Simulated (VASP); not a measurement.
# TlPdCl3 (Pm-3m) in VASP: single point with PBE

Aim: the single point of TlPdCl3 with PBE.

Program: VASP 6.6.1. These are calculated values, not measurements. Logs are shortened: lines on timing, memory, paths and dates and some standing lists are left out, and cuts for length are marked.

## 1. The cell of the first run

It takes space group Pm-3m (No. 221, cubic). The conventional cell has a = 5.357 Å, b = 5.357 Å, c = 5.357 Å, α = 90.00°, β = 90.00°, γ = 90.00°. Within 3.5 Å of Tl (site symmetry m-3m) lie 6 Cl at 2.68 Å. Pd (site symmetry m-3m) has 12 Cl at 3.79 Å and 8 Tl at 4.64 Å within 5.0 Å. Cl (site symmetry 4/mmm) has 2 Tl at 2.68 Å within 3.5 Å.

The cell was generated, and may not be a known phase.

## 2. Single point, PBE, collinear spin

Contents of INCAR:

```
SYSTEM = TlPdCl3
PREC = Accurate
ENCUT = 520
EDIFF = 1E-6
ISMEAR = 0
SIGMA = 0.1
LREAL = .FALSE.
LASPH = .TRUE.
NELM = 150
ALGO = Normal
ISIF = 2
LWAVE = .FALSE.
LCHARG = .FALSE.
ISPIN = 2
MAGMOM = 0 0.66 0 0 0
LORBIT = 11
LMAXMIX = 4
GGA = PE
NBANDS = 34
```

Contents of KPOINTS:

```
Automatic mesh
0
G
  8 8 8
  0 0 0
```

Contents of POSCAR:

```
TlPdCl3
1.0
    5.3574127888      0.0000000000      0.0000000000
    0.0000000000      5.3574127888      0.0000000000
    0.0000000000      0.0000000000      5.3574127888
Tl Pd Cl
1 1 3
Direct
    0.5000000000      0.5000000000      0.5000000000
    0.0000000000      0.0000000000      0.0000000000
    0.0000000000      0.5000000000      0.5000000000
    0.5000000000      0.0000000000      0.5000000000
    0.5000000000      0.5000000000      0.0000000000
```

Potentials or basis: VASP PAW PBE potentials, release 64 (Tl_d, Pd, Cl).

The run is started by

```
cat potpaw_PBE.64/Tl_d/POTCAR potpaw_PBE.64/Pd/POTCAR potpaw_PBE.64/Cl/POTCAR > POTCAR
mpirun -np 1 vasp_std > vasp.out
```

OUTCAR:

```text
SYSTEM = TlPdCl3
   PREC = Accurate
   ENCUT = 520
   EDIFF = 1E-6
   ISMEAR = 0
   LREAL = .FALSE.
   LASPH = .TRUE.
   NELM = 150
   ISIF = 2
   ISPIN = 2
   LORBIT = 11
   GGA = PE

 ion  position               nearest neighbor table
   1  0.500  0.500  0.500-   3 2.68   4 2.68   5 2.68   5 2.68   4 2.68   3 2.68
   2  0.000  0.000  0.000-
   3  0.000  0.500  0.500-   1 2.68   1 2.68
   4  0.500  0.000  0.500-   1 2.68   1 2.68
   5  0.500  0.500  0.000-   1 2.68   1 2.68

  LATTYP: Found a simple cubic cell.
 ALAT       =     5.3574127888

  Lattice vectors:

 A1 = (   5.3574127888,   0.0000000000,   0.0000000000)
 A2 = (   0.0000000000,   5.3574127888,   0.0000000000)
 A3 = (   0.0000000000,   0.0000000000,   5.3574127888)

Analysis of symmetry for initial positions (statically):
=====================================================================
 Subroutine PRICEL returns:
 Original cell was already a primitive cell.

 Routine SETGRP: Setting up the symmetry group for a
 simple cubic supercell.

 Subroutine GETGRP returns: Found 48 space group operations
 (whereof 48 operations were pure point group operations)
 out of a pool of 48 trial point group operations.

The static configuration has the point symmetry O_h .

Analysis of symmetry for dynamics (positions and initial velocities):
=====================================================================
 Subroutine PRICEL returns:
 Original cell was already a primitive cell.

 Routine SETGRP: Setting up the symmetry group for a
 simple cubic supercell.

 Subroutine GETGRP returns: Found 48 space group operations
 (whereof 48 operations were pure point group operations)
 out of a pool of 48 trial point group operations.

The dynamic configuration has the point symmetry O_h .

Analysis of structural, dynamic, and magnetic symmetry:
=====================================================================
 Subroutine PRICEL returns:
 Original cell was already a primitive cell.

 Routine SETGRP: Setting up the symmetry group for a
 simple cubic supercell.

 Subroutine GETGRP returns: Found 48 space group operations
 (whereof 48 operations were pure point group operations)
 out of a pool of 48 trial point group operations.

The overall configuration has the point symmetry O_h .

 Subroutine INISYM returns: Found 48 space group operations
 (whereof 48 operations are pure point group operations),
 and found     1 'primitive' translations

----------------------------------------------------------------------------------------

                                     Primitive cell

  volume of cell :     153.7678

  direct lattice vectors                    reciprocal lattice vectors
     5.357412789  0.000000000  0.000000000     0.186657262  0.000000000  0.000000000
     0.000000000  5.357412789  0.000000000     0.000000000  0.186657262  0.000000000
     0.000000000  0.000000000  5.357412789     0.000000000  0.000000000  0.186657262

  length of vectors
     5.357412789  5.357412789  5.357412789     0.186657262  0.186657262  0.186657262

  position of ions in fractional coordinates (direct lattice)
     0.500000000  0.500000000  0.500000000
     0.000000000  0.000000000  0.000000000
     0.000000000  0.500000000  0.500000000
     0.500000000  0.000000000  0.500000000
     0.500000000  0.500000000  0.000000000

  ion indices of the primitive-cell ions
   primitive index   ion index
                 1           1
                 2           2
                 3           3
                 4           4
                 5           5

----------------------------------------------------------------------------------------

 KPOINTS: Automatic mesh

Automatic generation of k-mesh.
 Grid dimensions read from file:
 generate k-points for:    8    8    8

 Generating k-lattice:

  Cartesian coordinates                     Fractional coordinates (reciprocal lattice)
     0.023332158  0.000000000  0.000000000     0.125000000  0.000000000  0.000000000
     0.000000000  0.023332158  0.000000000     0.000000000  0.125000000  0.000000000
     0.000000000  0.000000000  0.023332158     0.000000000  0.000000000  0.125000000

  Length of vectors
     0.023332158  0.023332158  0.023332158

  Shift w.r.t. Gamma in fractional coordinates (k-lattice)
     0.000000000  0.000000000  0.000000000

 Subroutine IBZKPT returns following result:
 ===========================================

 Found     35 irreducible k-points:

 Following reciprocal coordinates:
            Coordinates               Weight
  0.000000  0.000000  0.000000      1.000000
  0.125000  0.000000  0.000000      6.000000
  0.250000  0.000000  0.000000      6.000000
  0.375000  0.000000  0.000000      6.000000
  0.500000  0.000000  0.000000      3.000000
  0.125000  0.125000  0.000000     12.000000
[... 16 lines left out ...]
  0.375000  0.375000  0.125000     24.000000
  0.500000  0.375000  0.125000     24.000000
 [... further k-points ...]
   k-points           NKPTS =     35   k-points in BZ     NKDIM =     35   number of bands    NBANDS=     34
   number of dos      NEDOS =    301   number of ions     NIONS =      5
   total plane-waves  NPLWV =  64000
   dimension x,y,z NGX =    40 NGY =   40 NGZ =   40
   dimension x,y,z NGXF=    80 NGYF=   80 NGZF=   80
   ions per type =               1   1   3
   NGX,Y,Z   is equivalent  to a cutoff of  12.41, 12.41, 12.41 a.u.
   NGXF,Y,Z  is equivalent  to a cutoff of  24.82, 24.82, 24.82 a.u.
 SYSTEM =  TlPdCl3
   PREC   = accura    normal or accurate (medium, high low for compatibility)
   ISTART =      0    job   : 0-new  1-cont  2-samecut
   ICHARG =      2    charge: 1-file 2-atom 10-const
   ISPIN  =      2    spin polarized calculation?
   LNONCOLLINEAR =      F non collinear calculations
   LSORBIT =      F    spin-orbit coupling
   LASPH  =      T    aspherical Exc in radial PAW
   ENCUT  =  520.0 eV  38.22 Ry    6.18 a.u.   9.96  9.96  9.96*2*pi/ulx,y,z
   NELM   =    150;   NELMIN=  2; NELMDL= -5     # of ELM steps
   EDIFF  = 0.1E-05   stopping-criterion for ELM
   LREAL  =      F    real-space projection
   EDIFFG = 0.1E-04   stopping-criterion for IOM
   NSW    =      0    number of steps for IOM
   IBRION =     -1    ionic relax: 0-MD 1-quasi-New 2-CG
   NFREE  =      0    steps in history (QN), initial steepest desc. (CG)
   ISIF   =      2    stress and relaxation
   ISYM   =      2    0-nonsym 1-usesym 2-fastsym
   POTIM  = 0.5000    time-step for ionic-motion
   TEBEG  =    0.0;   TEEND  =   0.0 temperature during run
   PSTRESS=    0.0 pullay stress
   NELECT =      44.0000    total number of electrons
   NUPDOWN=      -1.0000    fix difference up-down
   EMIN   =  10.00;   EMAX   =-10.00  energy-range for DOS
   EFERMI =   0.00;   METHOD = LEGACY
   ISMEAR =     0;   SIGMA  =   0.10  broadening in eV -4-tet -1-fermi 0-gaus
   EFERMI_NEDOS =   21; number of points for ismear=-14 and -15
   IALGO  =     38    algorithm
   IMIX   =      4    mixing-type and parameters
     AMIX     =   0.40;   BMIX     =  1.00
     AMIX_MAG =   1.60;   BMIX_MAG =  1.00
  volume/ion in A,a.u.               =      30.75       207.54
  Fermi-wavevector in a.u.,A,eV,Ry     =   1.078791  2.038619 15.834322  1.163790
  Thomas-Fermi vector in A             =   2.214739
   LORBIT       =     11    0 simple, 1 ext, 2 COOP (PROOUT), +10 PAW based schemes
   GGA     = PE    functional components
   LHFCALC =     F    Hartree Fock is set to
   AEXX    =    0.0000 exact exchange contribution
   IVDW    =     0    specifies the selected vdW correction
   LEPSILON=     F    determine dielectric tensor
   LRPA    =     F    only Hartree local field effects (RPA)
 spin polarized calculation
 Gauss-broadening in eV      SIGMA  =   0.10
  energy-cutoff  :      520.00
  volume of cell :      153.77
 maximum number of plane-waves:      4224
 NGX is ok and might be reduce to    40

 number of electron      43.9999998 magnetization       0.6149096

 Free energy of the ion-electron system (eV)
  ---------------------------------------------------
  ext. energy  EPLUGINS =         0.00000000
  ---------------------------------------------------
  free energy    TOTEN  =       -12.85007409 eV

  energy without entropy =      -12.78948244  energy(sigma->0) =      -12.81977827

 E-fermi :   1.3163     XC(G=0):  -8.1431

 val. band max:        1.3150000157   @ k =   0.5000   0.2500   0.0000
 cond. band min:       1.3165417301   @ k =   0.5000   0.3750   0.0000
 fundamental gap:      0.0015417144
 Fermi energy:         1.3163499641

 spin component 1

 k-point     1 :       0.0000    0.0000    0.0000
  band No.  band energies     occupation
      1     -13.6269      1.00000
      2     -13.2368      1.00000
      3     -13.2368      1.00000
      4      -9.4618      1.00000
      5      -9.4618      1.00000
      6      -9.4618      1.00000
[... 26 lines left out ...]
     33      10.7521      0.00000
     34      10.7521      0.00000

 k-point     2 :       0.1250    0.0000    0.0000
  band No.  band energies     occupation
      1     -13.6051      1.00000
      2     -13.2363      1.00000
      3     -13.2259      1.00000
      4      -9.4638      1.00000
      5      -9.4638      1.00000
      6      -9.4618      1.00000
[... 26 lines left out ...]
     33      10.1247      0.00000
     34      11.0337      0.00000
[... 775 lines left out ...]
     33      11.5412      0.00000
     34      11.6402      0.00000

 k-point    24 :       0.5000    0.3750    0.1250
  band No.  band energies     occupation
      1     -13.3433      1.00000
      2     -13.1448      1.00000
      3     -13.1189      1.00000
      4      -9.7736      1.00000
      5      -9.4880      1.00000
      6      -9.4773      1.00000
[... 26 lines left out ...]
     33      11.4551      0.00000
     34      11.5076      0.00000

 [... further k-points ...]

 spin component 2

 k-point     1 :       0.0000    0.0000    0.0000
  band No.  band energies     occupation
      1     -13.6214      1.00000
      2     -13.2313      1.00000
      3     -13.2313      1.00000
      4      -9.4620      1.00000
      5      -9.4620      1.00000
      6      -9.4620      1.00000
[... 26 lines left out ...]
     33      10.7696      0.00000
     34      10.7696      0.00000

 k-point     2 :       0.1250    0.0000    0.0000
  band No.  band energies     occupation
      1     -13.5996      1.00000
      2     -13.2308      1.00000
      3     -13.2204      1.00000
      4      -9.4639      1.00000
      5      -9.4639      1.00000
      6      -9.4619      1.00000
[... 26 lines left out ...]
     33      10.1461      0.00000
     34      11.0568      0.00000
[... 775 lines left out ...]
     33      11.5596      0.00000
     34      11.6517      0.00000

 k-point    24 :       0.5000    0.3750    0.1250
  band No.  band energies     occupation
      1     -13.3377      1.00000
      2     -13.1389      1.00000
      3     -13.1129      1.00000
      4      -9.7736      1.00000
      5      -9.4881      1.00000
      6      -9.4774      1.00000
[... 26 lines left out ...]
     33      11.4762      0.00000
     34      11.5276      0.00000

 [... further k-points ...]

------------------------ aborting loop because EDIFF is reached ----------------------------------------

  FORCE on cell =-STRESS in cart. coord.  units (eV):
  Direction    XX          YY          ZZ          XY          YZ          ZX
  --------------------------------------------------------------------------------------
  -------------------------------------------------------------------------------------
  Total       -0.0486337     -0.0486337     -0.0486337     -0.0000000      0.0000000     -0.0000000
  in kB       -0.5067367     -0.5067367     -0.5067367     -0.0000000      0.0000000     -0.0000000
  external PRESSURE =      -0.5067367 kB  Pullay stress =       0.0000000 kB

 VOLUME and BASIS-vectors are now :
 -----------------------------------------------------------------------------
  energy-cutoff  :      520.00
  volume of cell :      153.77
      direct lattice vectors                 reciprocal lattice vectors
     5.357412789  0.000000000  0.000000000     0.186657262  0.000000000  0.000000000
     0.000000000  5.357412789  0.000000000     0.000000000  0.186657262  0.000000000
     0.000000000  0.000000000  5.357412789     0.000000000  0.000000000  0.186657262

 POSITION                                       TOTAL-FORCE (eV/Angst)
 -----------------------------------------------------------------------------------
      2.67871      2.67871      2.67871         0.000000      0.000000      0.000000
      0.00000      0.00000      0.00000         0.000000      0.000000      0.000000
      0.00000      2.67871      2.67871         0.000000      0.000000      0.000000
      2.67871      0.00000      2.67871         0.000000      0.000000      0.000000
      2.67871      2.67871      0.00000         0.000000      0.000000      0.000000
 -----------------------------------------------------------------------------------
    total drift:                                0.000000      0.000000     -0.000000

  FREE ENERGIE OF THE ION-ELECTRON SYSTEM (eV)
  ---------------------------------------------------
  free  energy   TOTEN  =       -12.8500740881 eV

  energy  without entropy=      -12.7894824420  energy(sigma->0) =      -12.81977827

 total charge

# of ion       s       p       d       tot
------------------------------------------
    1        0.976   0.361   9.739  11.076
    2        0.039   0.017   8.782   8.838
    3        1.609   3.473   0.000   5.083
    4        1.609   3.473   0.000   5.083
    5        1.609   3.473   0.000   5.083
--------------------------------------------------
tot          5.842  10.798  18.521  35.162

 magnetization (x)

# of ion       s       p       d       tot
------------------------------------------
    1       -0.000  -0.000  -0.000  -0.000
    2        0.001   0.000   0.575   0.576
    3        0.000   0.005   0.000   0.005
    4        0.000   0.005   0.000   0.005
    5        0.000   0.005   0.000   0.005
--------------------------------------------------
tot          0.002   0.016   0.575   0.592
```

It took 4.6 min on 1 thread of Intel Xeon (Emerald Rapids), shared host; peak memory 0.48 GiB.

What came out:

- Free energy: -12.8501 eV
- Pressure: -0.1 GPa
- Net moment: 0.61 μB per cell
- Site moments: Tl -0.00; Pd +0.58; Cl +0.01 μB
- Valence electrons inside the program's atomic spheres: Tl 11.08; Pd 8.84; Cl 5.08

Caveat: a moment this small can come from the mesh or the smearing; spin-orbit coupling is left out, which moves the levels of the heavy elements.
